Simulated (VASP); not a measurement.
# TiH5 (F-43m) in VASP: further runs

Runs on TiH5. Level: PBE. Tasks: single point, relaxation of cell and atoms.

Program: VASP 6.6.1. These are calculated values, not measurements. Logs are shortened: lines on timing, memory, paths and dates and some standing lists are left out, and cuts for length are marked.

### 1 The cell of the first run

Symmetry: F-43m, No. 216, cubic system. The conventional cell has a = 5.989 Å, b = 5.989 Å, c = 5.989 Å, α = 90.00°, β = 90.00°, γ = 90.00°. Within 3.3 Å of Ti (site symmetry -43m) lie 16 H at 2.48 to 2.59 Å. H (site symmetry -43m) has 12 H at 2.48 Å and 4 Ti at 2.59 Å within 3.3 Å. Within 2.8 Å of H (site symmetry 3m) lie 9 H at 2.10 to 2.48 Å and 3 Ti at 2.48 Å.

The cell was generated, and may not be a known phase.

### 2 Single point, PBE

File INCAR:

```
SYSTEM = TiH5
PREC = Accurate ; ENCUT = 500
EDIFF = 1E-6 ; ISMEAR = 0
SIGMA = 0.1 ; LREAL = .FALSE.
LASPH = .TRUE. ; NELM = 120
ALGO = Normal ; ISIF = 2
LWAVE = .FALSE. ; LCHARG = .TRUE.
GGA = PE ; LELF = .TRUE.
LVHAR = .TRUE. ; NBANDS = 18
GGA_COMPAT = .FALSE.
```

File KPOINTS:

```
regular mesh
0
G
  6 6 6
  0 0 0
```

File POSCAR:

```
TiH5
1.0
    0.0000000000      2.9945642400      2.9945642400
    2.9945642400      0.0000000000      2.9945642400
    2.9945642400      2.9945642400      0.0000000000
Ti H
1 5
Direct
    0.0000000000      0.0000000000      0.0000000000
    0.2500000000      0.2500000000      0.2500000000
    0.6242626200      0.1272121400      0.6242626200
    0.6242626200      0.6242626200      0.1272121400
    0.6242626200      0.6242626200      0.6242626200
    0.1272121400      0.6242626200      0.6242626200
```

Potentials or basis: VASP PAW PBE potentials, release 64 (Ti_sv, H).

Started as:

```bash
$ cat potpaw_PBE.64/Ti_sv/POTCAR potpaw_PBE.64/H/POTCAR > POTCAR
$ mpirun -np 1 vasp_std > vasp.out
```

OUTCAR:

```text
SYSTEM = TiH5
   PREC = Accurate
   ENCUT = 500
   EDIFF = 1E-6
   ISMEAR = 0
   LREAL = .FALSE.
   LASPH = .TRUE.
   NELM = 120
   ISIF = 2
   GGA = PE

 ion  position               nearest neighbor table
   1  0.000  0.000  0.000-
   2  0.250  0.250  0.250-
   3  0.624  0.127  0.624-
   4  0.624  0.624  0.127-
   5  0.624  0.624  0.624-
   6  0.127  0.624  0.624-

  LATTYP: Found a face centered cubic cell.
 ALAT       =     5.9891284800

  Lattice vectors:

 A1 = (   0.0000000000,   2.9945642400,   2.9945642400)
 A2 = (   2.9945642400,   0.0000000000,   2.9945642400)
 A3 = (   2.9945642400,   2.9945642400,   0.0000000000)

Analysis of symmetry for initial positions (statically):
=====================================================================
 Subroutine PRICEL returns:
 Original cell was already a primitive cell.

 Routine SETGRP: Setting up the symmetry group for a
 face centered cubic supercell.

 Subroutine GETGRP returns: Found 24 space group operations
 (whereof 24 operations were pure point group operations)
 out of a pool of 48 trial point group operations.

The static configuration has the point symmetry T_d .

Analysis of symmetry for dynamics (positions and initial velocities):
=====================================================================
 Subroutine PRICEL returns:
 Original cell was already a primitive cell.

 Routine SETGRP: Setting up the symmetry group for a
 face centered cubic supercell.

 Subroutine GETGRP returns: Found 24 space group operations
 (whereof 24 operations were pure point group operations)
 out of a pool of 48 trial point group operations.

The dynamic configuration has the point symmetry T_d .

 Subroutine INISYM returns: Found 24 space group operations
 (whereof 24 operations are pure point group operations),
 and found     1 'primitive' translations

----------------------------------------------------------------------------------------

                                     Primitive cell

  volume of cell :      53.7070
[... 83 lines left out ...]
   LNONCOLLINEAR =      F non collinear calculations
   LSORBIT =      F    spin-orbit coupling
   LASPH  =      T    aspherical Exc in radial PAW
   ENCUT  =  500.0 eV  36.75 Ry    6.06 a.u.   7.72  7.72  7.72*2*pi/ulx,y,z
   NELM   =    120;   NELMIN=  2; NELMDL= -5     # of ELM steps
   EDIFF  = 0.1E-05   stopping-criterion for ELM
   LREAL  =      F    real-space projection
   EDIFFG = 0.1E-04   stopping-criterion for IOM
   NSW    =      0    number of steps for IOM
   IBRION =     -1    ionic relax: 0-MD 1-quasi-New 2-CG
   NFREE  =      0    steps in history (QN), initial steepest desc. (CG)
   ISIF   =      2    stress and relaxation
   ISYM   =      2    0-nonsym 1-usesym 2-fastsym
   POTIM  = 0.5000    time-step for ionic-motion
   TEBEG  =    0.0;   TEEND  =   0.0 temperature during run
   PSTRESS=    0.0 pullay stress
   NELECT =      17.0000    total number of electrons
   NUPDOWN=      -1.0000    fix difference up-down
   EMIN   =  10.00;   EMAX   =-10.00  energy-range for DOS
   EFERMI =   0.00;   METHOD = LEGACY
   ISMEAR =     0;   SIGMA  =   0.10  broadening in eV -4-tet -1-fermi 0-gaus
   EFERMI_NEDOS =   21; number of points for ismear=-14 and -15
   IALGO  =     38    algorithm
   IMIX   =      4    mixing-type and parameters
     AMIX     =   0.40;   BMIX     =  1.00
     AMIX_MAG =   1.60;   BMIX_MAG =  1.00
  volume/ion in A,a.u.               =       8.95        60.41
  Fermi-wavevector in a.u.,A,eV,Ry     =   1.115700  2.108368 16.936354  1.244787
  Thomas-Fermi vector in A             =   2.252307
   LORBIT       =      0    0 simple, 1 ext, 2 COOP (PROOUT), +10 PAW based schemes
   GGA     = PE    functional components
   LHFCALC =     F    Hartree Fock is set to
   AEXX    =    0.0000 exact exchange contribution
   IVDW    =     0    specifies the selected vdW correction
   LEPSILON=     F    determine dielectric tensor
   LRPA    =     F    only Hartree local field effects (RPA)
 non-spin polarized calculation
 Gauss-broadening in eV      SIGMA  =   0.10
  energy-cutoff  :      500.00
  volume of cell :       53.71
 maximum number of plane-waves:      1380
   NGX = 15   NGY = 15   NGZ = 15

 number of electron      17.0000005 magnetization

 Free energy of the ion-electron system (eV)
  ---------------------------------------------------
  ext. energy  EPLUGINS =         0.00000000
  ---------------------------------------------------
  free energy    TOTEN  =       -19.30149559 eV

  energy without entropy =      -19.28069922  energy(sigma->0) =      -19.29109741

 E-fermi :   1.5962     XC(G=0):  -9.2272

 val. band max:        1.5596376434   @ k =   0.5000   0.3333   0.1667
 cond. band min:       1.6230857494   @ k =  -0.3333   0.5000   0.1667
 fundamental gap:      0.0634481061
 Fermi energy:         1.5962418724

 k-point     1 :       0.0000    0.0000    0.0000
  band No.  band energies     occupation
      1     -56.5955      2.00000
      2     -32.7704      2.00000
      3     -32.7704      2.00000
      4     -32.7704      2.00000
      5      -6.5236      2.00000
      6       0.8403      2.00000
[... 313 lines left out ...]
      5      -2.9009      2.00000
      6      -2.8573      2.00000
[... 10 lines left out ...]
     17      10.4234      0.00000
     18      13.1263      0.00000

------------------------ aborting loop because EDIFF is reached ----------------------------------------

  FORCE on cell =-STRESS in cart. coord.  units (eV):
  Direction    XX          YY          ZZ          XY          YZ          ZX
  --------------------------------------------------------------------------------------
  -------------------------------------------------------------------------------------
  Total       -9.1534742     -9.1534742     -9.1534742     -0.0000000      0.0000000      0.0000000
  in kB     -273.0647535   -273.0647535   -273.0647535     -0.0000000      0.0000000      0.0000000
  external PRESSURE =    -273.0647535 kB  Pullay stress =       0.0000000 kB

 VOLUME and BASIS-vectors are now :
 -----------------------------------------------------------------------------
  energy-cutoff  :      500.00
  volume of cell :       53.71
      direct lattice vectors                 reciprocal lattice vectors
     0.000000000  2.994564240  2.994564240    -0.166969202  0.166969202  0.166969202
     2.994564240  0.000000000  2.994564240     0.166969202 -0.166969202  0.166969202
     2.994564240  2.994564240  0.000000000     0.166969202  0.166969202 -0.166969202

 POSITION                                       TOTAL-FORCE (eV/Angst)
 -----------------------------------------------------------------------------------
      0.00000      0.00000      0.00000         0.000000      0.000000      0.000000
      1.49728      1.49728      1.49728         0.000000      0.000000      0.000000
      2.25034      3.73879      2.25034        -0.143090      0.143090     -0.143090
      2.25034      2.25034      3.73879        -0.143090     -0.143090      0.143090
      3.73879      3.73879      3.73879         0.143090      0.143090      0.143090
      3.73879      2.25034      2.25034         0.143090     -0.143090     -0.143090
 -----------------------------------------------------------------------------------
    total drift:                               -0.000000     -0.000000     -0.000000

  FREE ENERGIE OF THE ION-ELECTRON SYSTEM (eV)
  ---------------------------------------------------
  free  energy   TOTEN  =       -19.3014955922 eV

  energy  without entropy=      -19.2806992193  energy(sigma->0) =      -19.29109741
```

OSZICAR:

```text
N       E                     dE             d eps       ncg     rms          rms(c)
DAV:   1     0.103835319874E+03    0.10384E+03   -0.72404E+03   576   0.844E+02
DAV:   2    -0.179055859295E+02   -0.12174E+03   -0.11697E+03   612   0.252E+02
DAV:   3    -0.251584525135E+02   -0.72529E+01   -0.71332E+01   798   0.631E+01
DAV:   4    -0.253454037321E+02   -0.18695E+00   -0.18639E+00   730   0.899E+00
DAV:   5    -0.253502950864E+02   -0.48914E-02   -0.48910E-02   740   0.130E+00    0.129E+01
DAV:   6    -0.217706734271E+02    0.35796E+01   -0.22116E+01   628   0.357E+01    0.144E+01
DAV:   7    -0.201943347776E+02    0.15763E+01   -0.16534E+01   610   0.311E+01    0.609E+00
DAV:   8    -0.193532467873E+02    0.84109E+00   -0.10813E+00   614   0.760E+00    0.176E+00
DAV:   9    -0.193538296329E+02   -0.58285E-03   -0.36002E-02   738   0.145E+00    0.171E+00
DAV:  10    -0.193021394075E+02    0.51690E-01   -0.96269E-02   708   0.207E+00    0.238E-01
DAV:  11    -0.193018411963E+02    0.29821E-03   -0.98312E-03   774   0.529E-01    0.196E-01
DAV:  12    -0.193015876388E+02    0.25356E-03   -0.63151E-04   652   0.236E-01    0.112E-01
DAV:  13    -0.193015644586E+02    0.23180E-04   -0.56732E-05   684   0.651E-02    0.792E-02
DAV:  14    -0.193014975858E+02    0.66873E-04   -0.14509E-04   728   0.107E-01    0.135E-02
DAV:  15    -0.193014957864E+02    0.17994E-05   -0.19339E-05   754   0.310E-02    0.613E-03
DAV:  16    -0.193014955922E+02    0.19425E-06   -0.16034E-06   480   0.122E-02
   1 F= -.19301496E+02 E0= -.19291097E+02  d E =-.207964E-01
```

Run time: 14 s. Hardware: 1 thread of Intel Xeon (Emerald Rapids), shared host; peak memory 0.17 GiB.

Results:

* Free energy: -19.3015 eV
* Pressure: -27.3 GPa
* Largest force: 0.248 eV/Å
* Band gap on the k mesh: zero (an odd number of electrons rules out a gap without spin polarisation)

Forces in eV/Å, atoms in the order of the input:
```
Ti   0.000  0.000  0.000
H    0.000  0.000  0.000
H   -0.143  0.143 -0.143
H   -0.143 -0.143  0.143
H    0.143  0.143  0.143
H    0.143 -0.143 -0.143
```

Caveat: the cell stands under tension; an odd number of electrons without spin polarisation forces a metal; a magnetic or distorted state may lie lower.

### 3 Relaxation of cell and atoms, PBE

This run uses another cell than the first one, of 4.78 Å³/atom.

File INCAR:

```
  PREC = Accurate
  ENCUT = 500
  EDIFF = 1E-7
  ISMEAR = 0
  SIGMA = 0.1
  LREAL = F
  LASPH = T
  NELM = 120
  ALGO = Normal
  ISIF = 3
  LWAVE = F
  LCHARG = F
  GGA = PE
  IBRION = 2
  NSW = 100
  EDIFFG = -0.01
  GGA_COMPAT = F
  NELMIN = 4
```

File KPOINTS:

```
regular mesh
0
Gamma
  14 14 14
```

File POSCAR:

```
TiH5
1.0
    0.0000000000      2.4287008413      2.4287008413
    2.4287008413      0.0000000000      2.4287008413
    2.4287008413      2.4287008413      0.0000000000
Ti H
1 5
Direct
    0.0000000000      0.0000000000      0.0000000000
    0.7500000000      0.7500000000      0.7500000000
    0.8788657832      0.3737114056      0.3737114056
    0.3737114056      0.3737114056      0.3737114056
    0.3737114056      0.8788657832      0.3737114056
    0.3737114056      0.3737114056      0.8788657832
```

Potentials or basis: VASP PAW PBE potentials, release 64 (Ti_sv, H).

Started as:

```bash
$ cat potpaw_PBE.64/Ti_sv/POTCAR potpaw_PBE.64/H/POTCAR > POTCAR
$ mpirun -np 1 vasp_std > vasp.out
```

OUTCAR:

```text
PREC = Accurate
   ENCUT = 500
   EDIFF = 1E-7
   ISMEAR = 0
   LREAL = F
   LASPH = T
   NELM = 120
   ISIF = 3
   GGA = PE
   IBRION = 2
   NSW = 100
   EDIFFG = -0.01
   NELMIN = 4

 ion  position               nearest neighbor table
   1  0.000  0.000  0.000-
   2  0.750  0.750  0.750-
   3  0.879  0.374  0.374-
   4  0.374  0.374  0.374-
   5  0.374  0.879  0.374-
   6  0.374  0.374  0.879-

  LATTYP: Found a face centered cubic cell.
 ALAT       =     4.8574016826

  Lattice vectors:

 A1 = (   0.0000000000,   2.4287008413,   2.4287008413)
 A2 = (   2.4287008413,   0.0000000000,   2.4287008413)
 A3 = (   2.4287008413,   2.4287008413,   0.0000000000)

Analysis of symmetry for initial positions (statically):
=====================================================================
 Subroutine PRICEL returns:
 Original cell was already a primitive cell.

 Routine SETGRP: Setting up the symmetry group for a
 face centered cubic supercell.

 Subroutine GETGRP returns: Found 24 space group operations
 (whereof 24 operations were pure point group operations)
 out of a pool of 48 trial point group operations.

The static configuration has the point symmetry T_d .
[... 181 lines left out ...]
  external PRESSURE =      -3.1566749 kB  Pullay stress =       0.0000000 kB
[... 67 lines left out ...]
--------------------------------------- Ionic step        3  -------------------------------------------

 number of electron      16.9999998 magnetization

 Free energy of the ion-electron system (eV)
  ---------------------------------------------------
  ext. energy  EPLUGINS =         0.00000000
  ---------------------------------------------------
  free energy    TOTEN  =       -22.77676701 eV

  energy without entropy =      -22.76936476  energy(sigma->0) =      -22.77306589

 E-fermi :   6.8785     XC(G=0): -11.7791

 val. band max:        6.8601021596   @ k =  -0.4286   0.3571   0.1429
 cond. band min:       6.8824569625   @ k =  -0.3571   0.5000   0.1429
 fundamental gap:      0.0223548028
 Fermi energy:         6.8784985952

 k-point     1 :       0.0000    0.0000    0.0000
  band No.  band energies     occupation
      1     -50.4692      2.00000
      2     -26.6681      2.00000
      3     -26.6681      2.00000
      4     -26.6681      2.00000
      5      -6.1299      2.00000
      6       5.1561      2.00000
      7       5.1561      2.00000
      8       5.1561      2.00000
      9       6.7582      1.91115
     10       7.5036      0.00000
     11       7.5036      0.00000
     12      10.7143      0.00000
[... 331 lines left out ...]
 k-point    24 :       0.2857    0.1429    0.0000
  band No.  band energies     occupation
      1     -50.4579      2.00000
      2     -26.7607      2.00000
      3     -26.6915      2.00000
      4     -26.6896      2.00000
      5      -4.7014      2.00000
      6       2.1434      2.00000
      7       4.0098      2.00000
      8       5.1053      2.00000
      9       6.0714      2.00000
     10       7.8042      0.00000
     11       8.9781      0.00000
     12      10.5165      0.00000

 [... further k-points ...]

------------------------ aborting loop because EDIFF is reached ----------------------------------------

  FORCE on cell =-STRESS in cart. coord.  units (eV):
  Direction    XX          YY          ZZ          XY          YZ          ZX
  --------------------------------------------------------------------------------------
  -------------------------------------------------------------------------------------
  Total        0.0262421      0.0262421      0.0262421     -0.0000000     -0.0000000      0.0000000
  in kB        1.4725813      1.4725813      1.4725813     -0.0000000     -0.0000000      0.0000000
  external PRESSURE =       1.4725813 kB  Pullay stress =       0.0000000 kB
[... 21 lines left out ...]
  FREE ENERGIE OF THE ION-ELECTRON SYSTEM (eV)
  ---------------------------------------------------
  free  energy   TOTEN  =       -22.7767670115 eV

  energy  without entropy=      -22.7693647645  energy(sigma->0) =      -22.77306589

 reached required accuracy - stopping structural energy minimisation
```

OSZICAR:

```text
N       E                     dE             d eps       ncg     rms          rms(c)
DAV:   1     0.107382332859E+03    0.10738E+03   -0.84261E+03  2496   0.148E+03
DAV:   2    -0.182955067574E+02   -0.12568E+03   -0.12240E+03  2548   0.369E+02
DAV:   3    -0.264732769214E+02   -0.81778E+01   -0.77800E+01  3612   0.902E+01
[... 27 lines left out ...]
DAV:   4    -0.227767508344E+02    0.47850E-06   -0.14402E-04  3196   0.104E-01    0.121E-02
DAV:   5    -0.227767621692E+02   -0.11335E-04   -0.15643E-05  3088   0.303E-02    0.680E-03
DAV:   6    -0.227767664197E+02   -0.42504E-05   -0.95420E-06  3864   0.155E-02    0.366E-03
DAV:   7    -0.227767670965E+02   -0.67678E-06   -0.10039E-06  2808   0.104E-02    0.187E-03
DAV:   8    -0.227767669897E+02    0.10674E-06   -0.11034E-07  1752   0.447E-03    0.215E-04
DAV:   9    -0.227767670115E+02   -0.21799E-07   -0.97909E-09  1280   0.100E-03
   3 F= -.22776767E+02 E0= -.22773066E+02  d E =-.216666E-03
```

CONTCAR:

```text
TiH5
   1.00000000000000
     0.0000000000000000    2.4258636202876205    2.4258636202876205
     2.4258636202876205    0.0000000000000000    2.4258636202876205
     2.4258636202876205    2.4258636202876205    0.0000000000000000
  Ti              H
     1     5
Direct
     0.0000000000000000    0.0000000000000000    0.0000000000000000
     0.7500000000000000    0.7500000000000000    0.7500000000000000
     0.8778969776063682    0.3740343407978749    0.3740343407978749
     0.3740343407978749    0.3740343407978749    0.3740343407978749
     0.3740343407978749    0.8778969776063682    0.3740343407978749
     0.3740343407978749    0.3740343407978749    0.8778969776063682

  0.00000000E+00  0.00000000E+00  0.00000000E+00
  0.00000000E+00  0.00000000E+00  0.00000000E+00
  0.00000000E+00  0.00000000E+00  0.00000000E+00
  0.00000000E+00  0.00000000E+00  0.00000000E+00
  0.00000000E+00  0.00000000E+00  0.00000000E+00
  0.00000000E+00  0.00000000E+00  0.00000000E+00
```

It took 3.3 min on 1 thread of Intel Xeon (Emerald Rapids), shared host; peak memory 0.18 GiB.

Results:

```
Free energy                           : -22.7768 eV
Relaxed volume                        : 4.76 Å³/atom
Relaxed cell                          : a = 3.431 Å, b = 3.431 Å, c = 3.431 Å, α = 60.00°, β = 60.00°, γ = 60.00°
Space group after relaxing (to 0.1 Å) : F-43m (No. 216)
Energy gained by relaxing             : 0.0 meV/atom
Ionic steps                           : 3
Pressure after relaxing               : 0.1 GPa
Largest force after relaxing          : 0.009 eV/Å
Band gap on the k mesh                : zero (an odd number of electrons rules out a gap without spin polarisation)
```

Forces on the atoms (eV/Å):
```
Ti   0.000  0.000  0.000
H    0.000  0.000  0.000
H    0.005 -0.005 -0.005
H    0.005  0.005  0.005
H   -0.005  0.005 -0.005
H   -0.005 -0.005  0.005
```

The path:
```
step  energy change (eV)  largest force (eV/Å)  pressure (GPa)  volume (Å³)
   1              0.0000                0.0219           -0.32        28.65
   2             -0.0001                0.0168           -0.13        28.61
   3             -0.0002                0.0087            0.15        28.55
```

Final structure:
```cif
data_structure
_symmetry_space_group_name_H-M 'P 1'
_symmetry_Int_Tables_number 1
_cell_length_a 3.4307
_cell_length_b 3.4307
_cell_length_c 3.4307
_cell_angle_alpha 60.000
_cell_angle_beta 60.000
_cell_angle_gamma 60.000
_cell_volume 28.55
loop_
_atom_site_label
_atom_site_type_symbol
_atom_site_fract_x
_atom_site_fract_y
_atom_site_fract_z
_atom_site_occupancy
Ti1 Ti 0.00000 0.00000 0.00000 1
H1 H 0.75000 0.75000 0.75000 1
H2 H 0.87790 0.37403 0.37403 1
H3 H 0.37403 0.37403 0.37403 1
H4 H 0.37403 0.87790 0.37403 1
H5 H 0.37403 0.37403 0.87790 1
```

Caveat: an odd number of electrons without spin polarisation forces a metal; a magnetic or distorted state may lie lower.

The gap in the log of VASP goes by the Fermi energy; the results here count the filled bands.